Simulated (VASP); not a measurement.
# TiCo (Pm-3m) in VASP: notebook

Runs on TiCo. Level: PBEsol. Tasks: single point.

Everything below comes from runs of VASP 6.6.1. Logs are shortened: lines on timing, memory, paths and dates and some standing lists are left out, and cuts for length are marked.

**1. The cell of the first run**

The structure is cubic, space group Pm-3m (No. 221). The conventional cell has a = 2.891 Å, b = 2.891 Å, c = 2.891 Å, α = 90.00°, β = 90.00°, γ = 90.00°. Within 3.3 Å of Co (site symmetry m-3m) lie 8 Ti at 2.50 Å and 6 Co at 2.89 Å. Ti (site symmetry m-3m) has 8 Co at 2.50 Å and 6 Ti at 2.89 Å within 3.3 Å.

**2. Single point, PBEsol, collinear spin, ferromagnetic start**

Input file INCAR:

```
SYSTEM = TiCo
ALGO = Normal
EDIFF = 1E-6
ENCUT = 520
GGA = PS
ISIF = 2
ISMEAR = -1
ISPIN = 2
LASPH = .True.
LCHARG = .True.
LELF = .True.
LMAXMIX = 4
LORBIT = 11
LREAL = .False.
LVHAR = .True.
LWAVE = .False.
MAGMOM = 2 1
NBANDS = 22
NELM = 150
PREC = Accurate
SIGMA = 0.05
```

Input file KPOINTS:

```
k-points
0
Gamma
  9 9 9
  0 0 0
```

Input file POSCAR:

```
TiCo
1.0
    2.8913756319      0.0000000000      0.0000000000
    0.0000000000      2.8913756319      0.0000000000
    0.0000000000      0.0000000000      2.8913756319
Co Ti
1 1
Direct
    0.5000000000      0.5000000000      0.5000000000
    0.0000000000      0.0000000000      0.0000000000
```

Potentials or basis: VASP PAW PBE potentials, release 64 (Co, Ti_sv).

Command:

```
$ cat potpaw_PBE.64/Co/POTCAR potpaw_PBE.64/Ti_sv/POTCAR > POTCAR
$ mpirun -np 1 vasp_std > vasp.out
```

OUTCAR:

```text
SYSTEM = TiCo
   EDIFF = 1E-6
   ENCUT = 520
   GGA = PS
   ISIF = 2
   ISMEAR = -1
   ISPIN = 2
   LASPH = .True.
   LORBIT = 11
   LREAL = .False.
   NELM = 150
   PREC = Accurate

 ion  position               nearest neighbor table
   1  0.500  0.500  0.500-   2 2.50   2 2.50   2 2.50   2 2.50   2 2.50   2 2.50   2 2.50   2 2.50

   2  0.000  0.000  0.000-   1 2.50   1 2.50   1 2.50   1 2.50   1 2.50   1 2.50   1 2.50   1 2.50

  LATTYP: Found a simple cubic cell.
 ALAT       =     2.8913756319

  Lattice vectors:

 A1 = (   2.8913756319,   0.0000000000,   0.0000000000)
 A2 = (   0.0000000000,   2.8913756319,   0.0000000000)
 A3 = (   0.0000000000,   0.0000000000,   2.8913756319)

Analysis of symmetry for initial positions (statically):
=====================================================================
 Subroutine PRICEL returns:
 Original cell was already a primitive cell.

 Routine SETGRP: Setting up the symmetry group for a
 simple cubic supercell.

 Subroutine GETGRP returns: Found 48 space group operations
 (whereof 48 operations were pure point group operations)
 out of a pool of 48 trial point group operations.

The static configuration has the point symmetry O_h .

Analysis of symmetry for dynamics (positions and initial velocities):
=====================================================================
 Subroutine PRICEL returns:
 Original cell was already a primitive cell.

 Routine SETGRP: Setting up the symmetry group for a
 simple cubic supercell.

 Subroutine GETGRP returns: Found 48 space group operations
 (whereof 48 operations were pure point group operations)
 out of a pool of 48 trial point group operations.

The dynamic configuration has the point symmetry O_h .

Analysis of structural, dynamic, and magnetic symmetry:
=====================================================================
 Subroutine PRICEL returns:
 Original cell was already a primitive cell.

 Routine SETGRP: Setting up the symmetry group for a
 simple cubic supercell.

 Subroutine GETGRP returns: Found 48 space group operations
 (whereof 48 operations were pure point group operations)
 out of a pool of 48 trial point group operations.

The overall configuration has the point symmetry O_h .

 Subroutine INISYM returns: Found 48 space group operations
 (whereof 48 operations are pure point group operations),
 and found     1 'primitive' translations

----------------------------------------------------------------------------------------

                                     Primitive cell

  volume of cell :      24.1721

  direct lattice vectors                    reciprocal lattice vectors
     2.891375632  0.000000000  0.000000000     0.345856135  0.000000000  0.000000000
     0.000000000  2.891375632  0.000000000     0.000000000  0.345856135  0.000000000
     0.000000000  0.000000000  2.891375632     0.000000000  0.000000000  0.345856135

  length of vectors
     2.891375632  2.891375632  2.891375632     0.345856135  0.345856135  0.345856135

  position of ions in fractional coordinates (direct lattice)
     0.500000000  0.500000000  0.500000000
     0.000000000  0.000000000  0.000000000

  ion indices of the primitive-cell ions
   primitive index   ion index
                 1           1
                 2           2

----------------------------------------------------------------------------------------

 KPOINTS: k-points

Automatic generation of k-mesh.
 Grid dimensions read from file:
 generate k-points for:    9    9    9

 Generating k-lattice:

  Cartesian coordinates                     Fractional coordinates (reciprocal lattice)
     0.038428459  0.000000000  0.000000000     0.111111111  0.000000000  0.000000000
     0.000000000  0.038428459  0.000000000     0.000000000  0.111111111  0.000000000
     0.000000000  0.000000000  0.038428459     0.000000000  0.000000000  0.111111111

  Length of vectors
     0.038428459  0.038428459  0.038428459

  Shift w.r.t. Gamma in fractional coordinates (k-lattice)
     0.000000000  0.000000000  0.000000000

 Subroutine IBZKPT returns following result:
 ===========================================

 Found     35 irreducible k-points:

 Following reciprocal coordinates:
            Coordinates               Weight
  0.000000  0.000000  0.000000      1.000000
  0.111111  0.000000  0.000000      6.000000
  0.222222  0.000000  0.000000      6.000000
  0.333333  0.000000  0.000000      6.000000
  0.444444  0.000000  0.000000      6.000000
  0.111111  0.111111  0.000000     12.000000
[... 16 lines left out ...]
  0.333333  0.333333  0.111111     24.000000
  0.444444  0.333333  0.111111     48.000000
 [... further k-points ...]
   k-points           NKPTS =     35   k-points in BZ     NKDIM =     35   number of bands    NBANDS=     22
   number of dos      NEDOS =    301   number of ions     NIONS =      2
   total plane-waves  NPLWV =  13824
   dimension x,y,z NGX =    24 NGY =   24 NGZ =   24
   dimension x,y,z NGXF=    48 NGYF=   48 NGZF=   48
   ions per type =               1   1
   NGX,Y,Z   is equivalent  to a cutoff of  13.80, 13.80, 13.80 a.u.
   NGXF,Y,Z  is equivalent  to a cutoff of  27.60, 27.60, 27.60 a.u.
 SYSTEM =  TiCo
   PREC   = accura    normal or accurate (medium, high low for compatibility)
   ISTART =      0    job   : 0-new  1-cont  2-samecut
   ICHARG =      2    charge: 1-file 2-atom 10-const
   ISPIN  =      2    spin polarized calculation?
   LNONCOLLINEAR =      F non collinear calculations
   LSORBIT =      F    spin-orbit coupling
   LASPH  =      T    aspherical Exc in radial PAW
   ENCUT  =  520.0 eV  38.22 Ry    6.18 a.u.   5.38  5.38  5.38*2*pi/ulx,y,z
   NELM   =    150;   NELMIN=  2; NELMDL= -5     # of ELM steps
   EDIFF  = 0.1E-05   stopping-criterion for ELM
   LREAL  =      F    real-space projection
   EDIFFG = 0.1E-04   stopping-criterion for IOM
   NSW    =      0    number of steps for IOM
   IBRION =     -1    ionic relax: 0-MD 1-quasi-New 2-CG
   NFREE  =      0    steps in history (QN), initial steepest desc. (CG)
   ISIF   =      2    stress and relaxation
   ISYM   =      2    0-nonsym 1-usesym 2-fastsym
   POTIM  = 0.5000    time-step for ionic-motion
   TEBEG  =    0.0;   TEEND  =   0.0 temperature during run
   PSTRESS=    0.0 pullay stress
   NELECT =      21.0000    total number of electrons
   NUPDOWN=      -1.0000    fix difference up-down
   EMIN   =  10.00;   EMAX   =-10.00  energy-range for DOS
   EFERMI =   0.00;   METHOD = LEGACY
   ISMEAR =    -1;   SIGMA  =   0.05  broadening in eV -4-tet -1-fermi 0-gaus
   EFERMI_NEDOS =   21; number of points for ismear=-14 and -15
   IALGO  =     38    algorithm
   IMIX   =      4    mixing-type and parameters
     AMIX     =   0.40;   BMIX     =  1.00
     AMIX_MAG =   1.60;   BMIX_MAG =  1.00
  volume/ion in A,a.u.               =      12.09        81.56
  Fermi-wavevector in a.u.,A,eV,Ry     =   1.562104  2.951949 33.200534  2.440170
  Thomas-Fermi vector in A             =   2.665072
   LORBIT       =     11    0 simple, 1 ext, 2 COOP (PROOUT), +10 PAW based schemes
   GGA     = PS    functional components
   LHFCALC =     F    Hartree Fock is set to
   AEXX    =    0.0000 exact exchange contribution
   IVDW    =     0    specifies the selected vdW correction
   LEPSILON=     F    determine dielectric tensor
   LRPA    =     F    only Hartree local field effects (RPA)
 spin polarized calculation
  energy-cutoff  :      520.00
  volume of cell :       24.17
 maximum number of plane-waves:       666
 NGX is ok and might be reduce to    24

 number of electron      21.0000010 magnetization       0.5092787

 Free energy of the ion-electron system (eV)
  ---------------------------------------------------
  ext. energy  EPLUGINS =         0.00000000
  ---------------------------------------------------
  free energy    TOTEN  =       -16.88555006 eV

  energy without entropy =      -16.87013083  energy(sigma->0) =      -16.87784044

 E-fermi :  11.0935     XC(G=0): -13.2627

 val. band max:       11.0856952303   @ k =   0.4444   0.4444   0.3333
 cond. band min:      11.1328953669   @ k =   0.3333   0.1111   0.1111
 fundamental gap:      0.0472001366
 Fermi energy:        11.0935156089

 spin component 1

 k-point     1 :       0.0000    0.0000    0.0000
  band No.  band energies     occupation
      1     -45.7150      1.00000
      2     -21.8721      1.00000
      3     -21.8721      1.00000
      4     -21.8721      1.00000
      5       2.9748      1.00000
      6       6.5608      1.00000
[... 14 lines left out ...]
     21      32.5015      0.00000
     22      32.7504      0.00000

 k-point     2 :       0.1111    0.0000    0.0000
  band No.  band energies     occupation
      1     -45.7093      1.00000
      2     -21.9233      1.00000
      3     -21.8686      1.00000
      4     -21.8686      1.00000
      5       3.2415      1.00000
      6       6.6765      1.00000
[... 14 lines left out ...]
     21      32.2712      0.00000
     22      32.8842      0.00000

 k-point     3 :       0.2222    0.0000    0.0000
  band No.  band energies     occupation
      1     -45.6947      1.00000
      2     -22.0512      1.00000
      3     -21.8597      1.00000
      4     -21.8597      1.00000
      5       4.0011      1.00000
      6       7.0054      1.00000
[... 14 lines left out ...]
     21      31.5428      0.00000
     22      32.8382      0.00000
[... 476 lines left out ...]
 k-point    23 :       0.3333    0.3333    0.1111
  band No.  band energies     occupation
      1     -45.6393      1.00000
      2     -22.1492      1.00000
      3     -22.1351      1.00000
      4     -21.8673      1.00000
      5       6.3337      1.00000
      6       7.2894      1.00000
[... 14 lines left out ...]
     21      29.6373      0.00000
     22      31.5967      0.00000

 k-point    24 :       0.4444    0.3333    0.1111
  band No.  band energies     occupation
      1     -45.6294      1.00000
      2     -22.2272      1.00000
      3     -22.1289      1.00000
      4     -21.8587      1.00000
      5       6.5017      1.00000
      6       7.1458      1.00000
[... 14 lines left out ...]
     21      28.8926      0.00000
     22      32.2871      0.00000

 [... further k-points ...]

 spin component 2

 k-point     1 :       0.0000    0.0000    0.0000
  band No.  band energies     occupation
      1     -45.7131      1.00000
      2     -21.8707      1.00000
      3     -21.8707      1.00000
      4     -21.8707      1.00000
      5       2.9953      1.00000
      6       6.9043      1.00000
[... 14 lines left out ...]
     21      32.7171      0.00000
     22      32.7181      0.00000

 k-point     2 :       0.1111    0.0000    0.0000
  band No.  band energies     occupation
      1     -45.7074      1.00000
      2     -21.9221      1.00000
      3     -21.8672      1.00000
      4     -21.8672      1.00000
      5       3.2623      1.00000
      6       7.0308      1.00000
[... 14 lines left out ...]
     21      32.2362      0.00000
     22      32.8580      0.00000

 k-point     3 :       0.2222    0.0000    0.0000
  band No.  band energies     occupation
      1     -45.6927      1.00000
      2     -22.0504      1.00000
      3     -21.8583      1.00000
      4     -21.8583      1.00000
      5       4.0232      1.00000
      6       7.3590      1.00000
[... 14 lines left out ...]
     21      31.5033      0.00000
     22      32.8399      0.00000
[... 476 lines left out ...]
 k-point    23 :       0.3333    0.3333    0.1111
  band No.  band energies     occupation
      1     -45.6371      1.00000
      2     -22.1490      1.00000
      3     -22.1348      1.00000
      4     -21.8660      1.00000
      5       6.4480      1.00000
      6       7.5353      1.00000
[... 14 lines left out ...]
     21      29.6897      0.00000
     22      31.6620      0.00000

 k-point    24 :       0.4444    0.3333    0.1111
  band No.  band energies     occupation
      1     -45.6272      1.00000
      2     -22.2273      1.00000
      3     -22.1287      1.00000
      4     -21.8574      1.00000
      5       6.6906      1.00000
      6       7.3254      1.00000
[... 14 lines left out ...]
     21      28.9437      0.00000
     22      32.3033      0.00000

 [... further k-points ...]

------------------------ aborting loop because EDIFF is reached ----------------------------------------

  FORCE on cell =-STRESS in cart. coord.  units (eV):
  Direction    XX          YY          ZZ          XY          YZ          ZX
  --------------------------------------------------------------------------------------
  -------------------------------------------------------------------------------------
  Total        1.4083990      1.4083990      1.4083990      0.0000000      0.0000000      0.0000000
  in kB       93.3518109     93.3518109     93.3518109      0.0000000      0.0000000      0.0000000
  external PRESSURE =      93.3518109 kB  Pullay stress =       0.0000000 kB

 VOLUME and BASIS-vectors are now :
 -----------------------------------------------------------------------------
  energy-cutoff  :      520.00
  volume of cell :       24.17
      direct lattice vectors                 reciprocal lattice vectors
     2.891375632  0.000000000  0.000000000     0.345856135  0.000000000  0.000000000
     0.000000000  2.891375632  0.000000000     0.000000000  0.345856135  0.000000000
     0.000000000  0.000000000  2.891375632     0.000000000  0.000000000  0.345856135

 POSITION                                       TOTAL-FORCE (eV/Angst)
 -----------------------------------------------------------------------------------
      1.44569      1.44569      1.44569         0.000000      0.000000      0.000000
      0.00000      0.00000      0.00000         0.000000      0.000000      0.000000
 -----------------------------------------------------------------------------------
    total drift:                                0.000000      0.000000     -0.000000

  FREE ENERGIE OF THE ION-ELECTRON SYSTEM (eV)
  ---------------------------------------------------
  free  energy   TOTEN  =       -16.8855500627 eV

  energy  without entropy=      -16.8701308263  energy(sigma->0) =      -16.87784044

 total charge

# of ion       s       p       d       tot
------------------------------------------
    1        0.564   0.511   7.393   8.468
    2        2.272   6.216   1.951  10.439
--------------------------------------------------
tot          2.836   6.727   9.344  18.907

 magnetization (x)

# of ion       s       p       d       tot
------------------------------------------
    1        0.022  -0.003   0.514   0.533
    2       -0.001  -0.007  -0.000  -0.008
--------------------------------------------------
tot          0.021  -0.009   0.513   0.525
```

Run time: 40 s. Hardware: 1 thread of Intel Xeon Platinum 8259CL at 2.50GHz (Skylake/Cascade Lake), shared host; peak memory 0.16 GiB.

What came out:

```
Free energy                                           : -16.8856 eV
Pressure                                              : 9.3 GPa
Net moment                                            : 0.51 μB per cell
Site moments                                          : Co +0.53; Ti -0.01 μB
Valence electrons inside the program's atomic spheres : Co 8.47; Ti 10.44
```

Levels at points of the mesh, in eV from the Fermi level:
Spin up:
| k point | band 7 | band 8 | band 9 | band 10 | band 11 | band 12 | band 13 | band 14 |
| --- | --- | --- | --- | --- | --- | --- | --- | --- |
| (0.00, 0.00, 0.00) | -4.53 | -1.88 | -1.88 | -1.88 | 0.66 | 0.66 | 3.03 | 3.03 |
Spin down:
| k point | band 6 | band 7 | band 8 | band 9 | band 10 | band 11 | band 12 | band 13 | band 14 | band 15 |
| --- | --- | --- | --- | --- | --- | --- | --- | --- | --- | --- |
| (0.00, 0.00, 0.00) | -4.19 | -4.19 | -1.54 | -1.54 | -1.54 | 0.98 | 0.98 | 3.10 | 3.10 | 3.10 |

Caveat: the cell stands under pressure; the PAW data sets were made with another functional, which shifts forces and pressure a little.

(Part 1 of 2 ends here.)
